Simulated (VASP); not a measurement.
CsCl, 2 atoms in the cell. Symmetry: P4/mmm, No. 123, tetragonal system. Conventional cell: a = 4.020 Å, b = 4.020 Å, c = 4.123 Å, α = 90.00°, β = 90.00°, γ = 90.00°. Cs (site symmetry 4/mmm) has 8 Cl at 3.51 Å and 6 Cs at 4.02 to 4.12 Å within 4.6 Å. Cl (site symmetry 4/mmm) has 8 Cs at 3.51 Å and 6 Cl at 4.02 to 4.12 Å within 4.6 Å.  This cell differs from its parent crystal: strain -0.025 along x and y, +0.000 along z.

```yaml
Program: VASP 6.6.1
Task: single point
Functional: PBE
Potentials_or_basis: VASP PAW PBE potentials, release 64 (Cs_sv, Cl)
Cutoff: 520 eV
k_mesh: 6 × 6 × 6
Occupations: gaussian, width 0.05 eV
Spin: no spin polarisation
Dipole_correction: no
Further_INCAR_settings: ALGO = Normal; EDIFF = 1e-06; NBANDS = 15
```

Potentials or basis: VASP PAW PBE potentials, release 64 (Cs_sv, Cl).

The run is started by

```sh
$ cat potpaw_PBE.64/Cs_sv/POTCAR potpaw_PBE.64/Cl/POTCAR > POTCAR
$ mpirun -np 1 vasp_std > vasp.out
```

Hardware: 1 thread of Intel(R) Xeon(R) 6975P-C (Granite Rapids), on a shared host.

**Question.** How long does it take, and how much memory?

**Answer.** Wall time 12 s on 1 thread of Intel(R) Xeon(R) 6975P-C (Granite Rapids) (shared host), peak memory 0.19 GiB. Counts: scf iterations 12, k points 40.
